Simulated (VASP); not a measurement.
A run of VASP 6.6.1 is set up as follows.

The input INCAR:

```
SYSTEM = DyMgF
PREC     = Accurate       ! precision mode
ENCUT    = 600            ! plane-wave cutoff, eV
EDIFF    = 1E-6           ! SCF threshold, eV
ISMEAR   = 0              ! smearing method
SIGMA    = 0.1            ! smearing width, eV
LREAL    = .FALSE.        ! projectors in reciprocal space
LASPH    = .TRUE.         ! aspherical terms in the spheres
NELM     = 200            ! most SCF steps
ALGO     = Normal         ! electronic algorithm
ISIF     = 2              ! what is computed and relaxed
LWAVE    = .FALSE.        ! write WAVECAR
LCHARG   = .FALSE.        ! write CHGCAR
GGA      = PE             ! functional
NBANDS   = 16             ! bands
GGA_COMPAT= .FALSE.      
LMAXMIX  = 6              ! l up to which the mixer works
```

KPOINTS

```
regular mesh
0
G
  12 12 12
  0 0 0
```

File POSCAR:

```
DyMgF
1.0
    1.7363240058      1.0024671322      6.1464400406
   -1.7363240058      1.0024671322      6.1464400406
    0.0000000000     -2.0049342643      6.1464400406
Dy Mg F
1 1 1
Direct
    0.4091307756      0.4091307756      0.4091307756
    0.8797510763      0.8797510763      0.8797510763
    0.9912176781      0.9912176781      0.9912176781
```

Potentials or basis: VASP PAW PBE potentials, release 64 (Dy_3, Mg, F), 4f in core.

Launch:

```bash
$ cat potpaw_PBE.64/Dy_3/POTCAR potpaw_PBE.64/Mg/POTCAR potpaw_PBE.64/F/POTCAR > POTCAR
$ mpirun -np 1 vasp_std > vasp.out
```

Problem. Predict the largest force.

Solution. 0.054 eV/Å.

Problem. Estimate the band gap on the k mesh.

Solution. Zero (bands 9 and 10 overlap by 0.17 eV).

Problem. Predict the pressure.

Solution. 0.0 GPa.

Forces in eV/Å, atoms in the order of the input:
```
Dy   0.000  0.000 -0.054
Mg   0.000  0.000  0.048
F    0.000  0.000  0.005
```

Caveat: spin-orbit coupling is left out, which moves the levels of the heavy elements; the 4f electrons are frozen in the core, so they carry no moment and show no levels; the run has no spin polarisation. With open d or f shells a metallic result of PBE can be an artefact of self-interaction; +U or a hybrid may open a gap.

Cost: the PBE single point behind this (3 atoms in its input) took 6 min of wall time on one MPI rank of Intel Xeon 6975P-C (Granite Rapids). The host was shared, so the time is rough.
